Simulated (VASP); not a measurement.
# Na2C (Fm-3m) in VASP: single point with r2SCAN

Aim: the single point of Na2C with r2SCAN.

Program: VASP 6.6.1. These are calculated values, not measurements. Logs are shortened: lines on timing, memory, paths and dates and some standing lists are left out, and cuts for length are marked.

**1. The cell of the first run**

The structure is cubic, space group Fm-3m (No. 225). Conventional cell: a = 5.695 Å, b = 5.695 Å, c = 5.695 Å, α = 90.00°, β = 90.00°, γ = 90.00°. Within 3.3 Å of Na (site symmetry -43m) lie 4 C at 2.47 Å and 6 Na at 2.85 Å. Within 3.3 Å of C (site symmetry m-3m) lie 8 Na at 2.47 Å.

**2. Single point, r2SCAN**

POSCAR reads:

```
Na2C
1.0
    0.0000000000      2.8476970000      2.8476970000
    2.8476970000      0.0000000000      2.8476970000
    2.8476970000      2.8476970000      0.0000000000
Na C
2 1
Direct
    0.2500000000      0.2500000000      0.2500000000
    0.7500000000      0.7500000000      0.7500000000
    0.0000000000      0.0000000000      0.0000000000
```

INCAR.step1 reads:

```
SYSTEM = Na2C
  PREC = Accurate
  ENCUT = 660
  ISMEAR = -1
  SIGMA = 0.1
  LREAL = .FALSE.
  LASPH = .TRUE.
  NELM = 120
  NBANDS = 16
  GGA = PE
  ALGO = Normal
  EDIFF = 1E-5
  LWAVE = .TRUE.
  LCHARG = .FALSE.
  GGA_COMPAT = .FALSE.
```

INCAR.step2 reads:

```
SYSTEM = Na2C
  PREC = Accurate
  ENCUT = 660
  EDIFF = 1E-6
  ISMEAR = -1
  SIGMA = 0.1
  LREAL = .FALSE.
  LASPH = .TRUE.
  NELM = 120
  ALGO = Normal
  ISIF = 2
  LWAVE = .FALSE.
  LCHARG = .FALSE.
  METAGGA = R2SCAN
  LMIXTAU = .TRUE.
  NBANDS = 16
  ISTART = 1
  GGA_COMPAT = .FALSE.
```

KPOINTS reads:

```
Automatic mesh
0
G
  10 10 10
  0 0 0
```

Potentials or basis: VASP PAW PBE potentials, release 64 (Na_pv, C).

Run with:

```console
$ cat potpaw_PBE.64/Na_pv/POTCAR potpaw_PBE.64/C/POTCAR > POTCAR
$ cp INCAR.step1 INCAR
$ mpirun -np 1 vasp_std > vasp.out
$ cp INCAR.step2 INCAR
$ mpirun -np 1 vasp_std > vasp.out
```

OUTCAR:

```text
SYSTEM = Na2C
   PREC = Accurate
   ENCUT = 660
   EDIFF = 1E-6
   ISMEAR = -1
   LREAL = .FALSE.
   LASPH = .TRUE.
   NELM = 120
   ISIF = 2
   METAGGA = R2SCAN
   ISTART = 1

 ion  position               nearest neighbor table
   1  0.250  0.250  0.250-
   2  0.750  0.750  0.750-
   3  0.000  0.000  0.000-

  LATTYP: Found a face centered cubic cell.
 ALAT       =     5.6953940000

  Lattice vectors:

 A1 = (   0.0000000000,   2.8476970000,   2.8476970000)
 A2 = (   2.8476970000,   0.0000000000,   2.8476970000)
 A3 = (   2.8476970000,   2.8476970000,   0.0000000000)

Analysis of symmetry for initial positions (statically):
=====================================================================
 Subroutine PRICEL returns:
 Original cell was already a primitive cell.

 Routine SETGRP: Setting up the symmetry group for a
 face centered cubic supercell.

 Subroutine GETGRP returns: Found 48 space group operations
 (whereof 48 operations were pure point group operations)
 out of a pool of 48 trial point group operations.

The static configuration has the point symmetry O_h .

Analysis of symmetry for dynamics (positions and initial velocities):
=====================================================================
 Subroutine PRICEL returns:
 Original cell was already a primitive cell.

 Routine SETGRP: Setting up the symmetry group for a
 face centered cubic supercell.

 Subroutine GETGRP returns: Found 48 space group operations
 (whereof 48 operations were pure point group operations)
 out of a pool of 48 trial point group operations.

The dynamic configuration has the point symmetry O_h .

 Subroutine INISYM returns: Found 48 space group operations
 (whereof 48 operations are pure point group operations),
 and found     1 'primitive' translations

----------------------------------------------------------------------------------------

                                     Primitive cell

  volume of cell :      46.1861

  direct lattice vectors                    reciprocal lattice vectors
     0.000000000  2.847697000  2.847697000    -0.175580478  0.175580478  0.175580478
     2.847697000  0.000000000  2.847697000     0.175580478 -0.175580478  0.175580478
     2.847697000  2.847697000  0.000000000     0.175580478  0.175580478 -0.175580478

  length of vectors
     4.027251719  4.027251719  4.027251719     0.304114308  0.304114308  0.304114308

[... 82 lines left out ...]
   EDIFF  = 0.1E-05   stopping-criterion for ELM
   LREAL  =      F    real-space projection
   EDIFFG = 0.1E-04   stopping-criterion for IOM
   NSW    =      0    number of steps for IOM
   IBRION =     -1    ionic relax: 0-MD 1-quasi-New 2-CG
   NFREE  =      0    steps in history (QN), initial steepest desc. (CG)
   ISIF   =      2    stress and relaxation
   ISYM   =      2    0-nonsym 1-usesym 2-fastsym
   POTIM  = 0.5000    time-step for ionic-motion
   TEBEG  =    0.0;   TEEND  =   0.0 temperature during run
   PSTRESS=    0.0 pullay stress
   NELECT =      18.0000    total number of electrons
   NUPDOWN=      -1.0000    fix difference up-down
   EMIN   =  10.00;   EMAX   =-10.00  energy-range for DOS
   EFERMI =   0.00;   METHOD = LEGACY
   ISMEAR =    -1;   SIGMA  =   0.10  broadening in eV -4-tet -1-fermi 0-gaus
   EFERMI_NEDOS =   21; number of points for ismear=-14 and -15
   IALGO  =     38    algorithm
   IMIX   =      4    mixing-type and parameters
     AMIX     =   0.40;   BMIX     =  1.00
     AMIX_MAG =   1.60;   BMIX_MAG =  1.00
  volume/ion in A,a.u.               =      15.40       103.89
  Fermi-wavevector in a.u.,A,eV,Ry     =   1.195809  2.259752 19.455782  1.429960
  Thomas-Fermi vector in A             =   2.331765
   LORBIT       =      0    0 simple, 1 ext, 2 COOP (PROOUT), +10 PAW based schemes
   METAGGA = R2SCAN    functional components
   LHFCALC =     F    Hartree Fock is set to
   AEXX    =    0.0000 exact exchange contribution
   IVDW    =     0    specifies the selected vdW correction
   LEPSILON=     F    determine dielectric tensor
   LRPA    =     F    only Hartree local field effects (RPA)
 non-spin polarized calculation
  energy-cutoff  :      660.00
  volume of cell :       46.19
 maximum number of plane-waves:      1807
 NGX is ok and might be reduce to    36

 number of electron      18.0000011 magnetization

 Free energy of the ion-electron system (eV)
  ---------------------------------------------------
  ext. energy  EPLUGINS =         0.00000000
  ---------------------------------------------------
  free energy    TOTEN  =       -12.66216678 eV

  energy without entropy =      -12.52393914  energy(sigma->0) =      -12.59305296

 E-fermi :   1.5678     XC(G=0):  -9.4880

 val. band max:        1.5613234701   @ k =   0.4000   0.3000   0.0000
 cond. band min:       1.5700688108   @ k =   0.1000   0.1000   0.0000
 fundamental gap:      0.0087453407
 Fermi energy:         1.5678453202

 k-point     1 :       0.0000    0.0000    0.0000
  band No.  band energies     occupation
      1     -22.3757      2.00000
      2     -22.3757      2.00000
      3     -22.3757      2.00000
      4     -22.2093      2.00000
      5     -22.2093      2.00000
      6     -22.2093      2.00000
[... 433 lines left out ...]
      3     -22.4059      2.00000
      4     -22.2086      2.00000
      5     -22.1956      2.00000
      6     -22.1942      2.00000
[... 8 lines left out ...]
     15      13.0065      0.00000
     16      16.0143      0.00000

 [... further k-points ...]

------------------------ aborting loop because EDIFF is reached ----------------------------------------

  FORCE on cell =-STRESS in cart. coord.  units (eV):
  Direction    XX          YY          ZZ          XY          YZ          ZX
  --------------------------------------------------------------------------------------
  -------------------------------------------------------------------------------------
  Total        2.7676184      2.7676184      2.7676184     -0.0000000     -0.0000000      0.0000000
  in kB       96.0075665     96.0075665     96.0075665     -0.0000000     -0.0000000      0.0000000
  external PRESSURE =      96.0075665 kB  Pullay stress =       0.0000000 kB

 VOLUME and BASIS-vectors are now :
 -----------------------------------------------------------------------------
  energy-cutoff  :      660.00
  volume of cell :       46.19
      direct lattice vectors                 reciprocal lattice vectors
     0.000000000  2.847697000  2.847697000    -0.175580478  0.175580478  0.175580478
     2.847697000  0.000000000  2.847697000     0.175580478 -0.175580478  0.175580478
     2.847697000  2.847697000  0.000000000     0.175580478  0.175580478 -0.175580478

 POSITION                                       TOTAL-FORCE (eV/Angst)
 -----------------------------------------------------------------------------------
      1.42385      1.42385      1.42385        -0.000000     -0.000000     -0.000000
      4.27155      4.27155      4.27155         0.000000      0.000000      0.000000
      0.00000      0.00000      0.00000        -0.000000      0.000000      0.000000
 -----------------------------------------------------------------------------------
    total drift:                                0.000000      0.000000      0.000000

  FREE ENERGIE OF THE ION-ELECTRON SYSTEM (eV)
  ---------------------------------------------------
  free  energy   TOTEN  =       -12.6621667765 eV

  energy  without entropy=      -12.5239391441  energy(sigma->0) =      -12.59305296
```

OUTCAR.step1:

```text
SYSTEM = Na2C
   PREC = Accurate
   ENCUT = 660
   ISMEAR = -1
   LREAL = .FALSE.
   LASPH = .TRUE.
   NELM = 120
[... 679 lines left out ...]
      1.42385      1.42385      1.42385         0.000000      0.000000      0.000000
      4.27155      4.27155      4.27155        -0.000000     -0.000000     -0.000000
      0.00000      0.00000      0.00000        -0.000000     -0.000000     -0.000000
 -----------------------------------------------------------------------------------
    total drift:                                0.000000      0.000000      0.000000

  FREE ENERGIE OF THE ION-ELECTRON SYSTEM (eV)
  ---------------------------------------------------
  free  energy   TOTEN  =        -7.3413927386 eV

  energy  without entropy=       -7.2050283157  energy(sigma->0) =       -7.27321053
```

OSZICAR.step1:

```text
N       E                     dE             d eps       ncg     rms          rms(c)
DAV:   1     0.135859734068E+03    0.13586E+03   -0.11177E+04  1504   0.156E+03
DAV:   2    -0.433153940453E+00   -0.13629E+03   -0.13198E+03  1704   0.372E+02
DAV:   3    -0.813603470685E+01   -0.77029E+01   -0.74533E+01  1784   0.800E+01
DAV:   4    -0.827892259989E+01   -0.14289E+00   -0.14167E+00  1864   0.117E+01
DAV:   5    -0.828115211597E+01   -0.22295E-02   -0.22295E-02  1872   0.144E+00    0.405E+00
DAV:   6    -0.735639287858E+01    0.92476E+00   -0.21637E+00  1992   0.760E+00    0.112E+00
DAV:   7    -0.734414721820E+01    0.12246E-01   -0.13063E-01  1616   0.209E+00    0.822E-01
DAV:   8    -0.734202666739E+01    0.21206E-02   -0.13471E-02  1592   0.128E+00    0.263E-01
DAV:   9    -0.734133899408E+01    0.68767E-03   -0.11333E-03  2144   0.359E-01    0.120E-01
DAV:  10    -0.734138497602E+01   -0.45982E-04   -0.23133E-04  1696   0.168E-01    0.102E-02
DAV:  11    -0.734139273863E+01   -0.77626E-05   -0.12704E-05  1632   0.390E-02
   1 F= -.73413927E+01 E0= -.72732105E+01  d E =-.136364E+00
```

It took 2.8 min on 1 thread of Intel Xeon 8481C, shared host; peak memory 0.23 GiB.

What came out:

- Free energy: -12.6622 eV
- Pressure: 9.6 GPa
- Band gap on the k mesh: zero (bands 9 and 10 overlap by 0.80 eV)

Caveat: the cell stands under pressure; the PAW data sets were made with another functional, which shifts forces and pressure a little.
